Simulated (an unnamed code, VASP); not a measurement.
**One calculation of AlNi, two programs**

File INCAR:

```
ALGO = Fast
EDIFF = 1E-7
ENCUT = 520
GGA = PS
ISIF = 2
ISMEAR = 0
LASPH = True
LCHARG = True
LELF = True
LREAL = False
LVHAR = True
LWAVE = False
NBANDS = 28
NELM = 100
PREC = Accurate
SIGMA = 0.15
```

The input KPOINTS:

```
k-points
0
Gamma
  15 15 5
```

The input POSCAR:

```
AlNi
1.0
    0.0000000000     -2.8618233747      0.0000000000
    0.0000000000      0.0000000000     -2.8618233747
    8.2854701242     -0.2384852812     -0.2384852812
Al Ni
3 3
Direct
    0.9928041114     -0.0071958886      0.0863506636
    0.9640205568     -0.0359794432      0.4317533181
    0.9352370023     -0.0647629977      0.7771559726
    0.4208452250      0.4208452250      0.9498572999
    0.4784123341      0.4784123341      0.2590519909
    0.4496287796      0.4496287796      0.6044546454
```

Input for the unnamed code:

```yaml
crystal:
  lattice:
    - [0.0, -2.8618233747, 0.0]
    - [0.0, 0.0, -2.8618233747]
    - [8.2854701242, -0.2384852812, -0.2384852812]
  atoms:
    - { symbol: Al, position: [0.9928041114, -0.0071958886, 0.0863506636] }
    - { symbol: Al, position: [0.9640205568, -0.0359794432, 0.4317533181] }
    - { symbol: Al, position: [0.9352370023, -0.0647629977, 0.7771559726] }
    - { symbol: Ni, position: [0.420845225, 0.420845225, 0.9498572999] }
    - { symbol: Ni, position: [0.4784123341, 0.4784123341, 0.2590519909] }
    - { symbol: Ni, position: [0.4496287796, 0.4496287796, 0.6044546454] }
basis:
  ecutwfc: 520.0
kpoints:
  mp_grid: { grid: [15, 15, 5] }
hamiltonian:
  xc: pbesol
  pseudopotentials: { kind: paw, paw: { folder: soft_1 } }
scf:
  occupations: { method: gaussian, width: 0.15 }
output:
  forces: true
  stress: true
  eigenvalues: true
```

Alike in both runs: task single point; functional PBEsol; k mesh 15 × 15 × 5; occupations gaussian, width 0.15 eV; no spin polarisation.

|  | VASP | unnamed code |
| --- | --- | --- |
| version | VASP 6.6.1 | unnamed code |
| potentials or method | VASP PAW PBE potentials, release 64 (Al, Ni) | scalar-relativistic, plane waves, PAW |
| plane-wave cutoff (eV) | 520 | 520 |
| valence electrons in the cell | 39 | 63 |

```csv
,VASP,unnamed code,unnamed code less VASP
gap on the k mesh at the Fermi level (eV),none,none,-
pressure (GPa),11.1,10.8,-0.23
"traceless stress, the component that is largest in VASP (GPa)",6.29,6.28,-0.014
rms of the force components (eV/Å),1.387,1.379,-0.0076
```

VASP's potentials were made for PBE, not for PBEsol, and the unnamed code warns of the same on its side. Atom by atom the forces differ by 0.008 eV/Å (rms over components). A gap of «none» marks a metal or a gap that the smearing closes. The functional is the same, so the differences come from potentials, cutoffs and numerics. VASP's potentials hold 39 valence electrons a cell and the unnamed code's 63, so a difference there can come from the potentials and not from the codes.

Time and hardware:

- unnamed code: 34 s of wall time on 4 threads of an Arm Neoverse V1, started by `dft run input.yaml --threads 4 --pin off --max-ram 8192MiB --backend cpu --events-out ev --progress --plain --runs-dir out`.

Each run was timed once on a shared host, so it is rough. A run may also have computed things that aren't shown. The unnamed code was a development build. These times show the scale of the cost.
